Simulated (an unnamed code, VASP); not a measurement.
**Ta in VASP and in the unnamed code**

Contents of INCAR:

```
  PREC = Accurate
  ENCUT = 520
  EDIFF = 1E-6
  ISMEAR = 0
  SIGMA = 0.15
  LREAL = False
  LASPH = True
  NELM = 80
  ALGO = Fast
  ISIF = 2
  LWAVE = False
  LCHARG = True
  GGA = CA
  LELF = True
  LVHAR = True
  NBANDS = 18
```

File KPOINTS:

```
Automatic mesh
0
Gamma
  18 18 10
```

POSCAR

```
Ta
1.0
   -1.6512800000      1.6512800000      1.6512800000
    1.6512800000     -1.6512800000      1.6512800000
    3.3025600000      3.3025600000      0.0000000000
Ta
2
Direct
    0.0192697817     -0.0192697817      0.0000000000
    0.4807302183      0.5192697817      0.5000000000
```

Input for the unnamed code:

```yaml
crystal:
  lattice:
    - [-1.65128, 1.65128, 1.65128]
    - [1.65128, -1.65128, 1.65128]
    - [3.30256, 3.30256, 0.0]
  atoms:
    - { symbol: Ta, position: [0.0192697817, -0.0192697817, 0.0] }
    - { symbol: Ta, position: [0.4807302183, 0.5192697817, 0.5] }
basis:
  ecutwfc: 420
kpoints:
  mp_grid: { grid: [18, 18, 10] }
hamiltonian:
  xc: lda
scf:
  occupations: { method: gaussian, width: 0.15 }
output:
  forces: true
  stress: true
  eigenvalues: true
```

Change from the starting cell: mode 4 (89.6 1/cm) frozen in, largest displacement +0.090 Å.

Alike in both runs: task single point; functional LDA; k mesh 18 × 18 × 10; occupations gaussian, width 0.15 eV; no spin polarisation.

```csv
,VASP,unnamed code
version,VASP 6.6.1,unnamed code
potentials or method,"VASP PAW LDA potentials, release 64 (Ta_pv)","scalar-relativistic, plane waves, PAW"
plane-wave cutoff (eV),520,420
valence electrons in the cell,22,26
```

The unnamed code gave:

```
gap on the k mesh at the Fermi level (eV)                     : none
pressure (GPa)                                                : -8.6
traceless stress, the component that is largest in VASP (GPa) : 0.15
rms of the force components (eV/Å)                            : 0.273
```

**Question.** What did VASP give for the same quantities?

**Answer.** gap on the k mesh at the Fermi level (eV): none; pressure (GPa): -8.0; traceless stress, the component that is largest in VASP (GPa): 0.17; rms of the force components (eV/Å): 0.276.

LDA's correlation is that of Perdew and Zunger in VASP and of Perdew and Wang (1992) in the unnamed code. Atom by atom the forces differ by 0.003 eV/Å (rms over components). A gap of «none» marks a metal or a gap that the smearing closes. VASP's potentials hold 22 valence electrons a cell and the unnamed code's 26, so a difference there can come from the potentials and not from the codes.

Spin-orbit coupling is off throughout.

Run times:

|  | VASP | unnamed code |
| --- | --- | --- |
| wall time | not given | 8.2 s |
| run on | 1 core | 2 threads |
| processor | Intel Xeon Platinum 8259CL (Skylake/Cascade Lake) | Arm Neoverse V1 |
| launch command | `mpirun -np 1 vasp_std > vasp.out` | `dft run input.yaml --threads 2 --pin off --max-ram 5120MiB --backend cpu --events-out ev --progress --plain --runs-dir out` |

Each time is that of a single run on a shared host, so it is rough. A time includes anything else that the run computed. The unnamed code was a development build. These times show the scale of the cost.
